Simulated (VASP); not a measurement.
A run of VASP 6.6.1 is set up as follows.

The input INCAR:

```
PREC     = Accurate       # precision mode
ENCUT    = 520            # plane-wave cutoff, eV
EDIFF    = 1E-7           # SCF threshold, eV
ISMEAR   = 0              # smearing method
SIGMA    = 0.01           # smearing width, eV
LREAL    = F              # projectors in reciprocal space
LASPH    = T              # aspherical terms in the spheres
NELM     = 60             # most SCF steps
ALGO     = Normal         # electronic algorithm
ISIF     = 2              # what is computed and relaxed
LWAVE    = F              # write WAVECAR
LCHARG   = F              # write CHGCAR
LDIPOL   = T            
IDIPOL   = 3            
DIPOL    = 0.5 0.5 0.285
GGA      = PE             # functional
NBANDS   = 20             # bands
```

KPOINTS

```
regular mesh
0
Gamma
  6 6 1
```

POSCAR

```
Te2Mo
1.0
    3.5613614769      0.0000000000      0.0000000000
   -1.7806807384      3.0842295110      0.0000000000
    0.0000000000      0.0000000000     31.5341825584
Mo Te
1 2
Direct
    0.3333333333      0.6666666667      0.2854045759
    0.6666666667      0.3333333333      0.3421377290
    0.6666666667      0.3333333333      0.2286714228
```

Potentials or basis: VASP PAW PBE potentials, release 64 (Mo_sv, Te).

Run with:

```bash
$ cat potpaw_PBE.64/Mo_sv/POTCAR potpaw_PBE.64/Te/POTCAR > POTCAR
$ mpirun -np 1 vasp_std > vasp.out
```

Predict the largest force.

0.244 eV/Å.

What does it give for the band gap on the k mesh?

1.04 eV.

Forces in eV/Å, atoms in the order of the input:
```
Mo   0.000  0.000  0.000
Te   0.000  0.000  0.244
Te   0.000  0.000 -0.244
```

Caveat: spin-orbit coupling is left out, which moves the levels of the heavy elements.

Time and hardware: the PBE single point behind this (3 atoms in its input) took 3.4 min (wall time) on one MPI rank of Intel Xeon 8259CL. The host was shared with other jobs, which can slow a run.
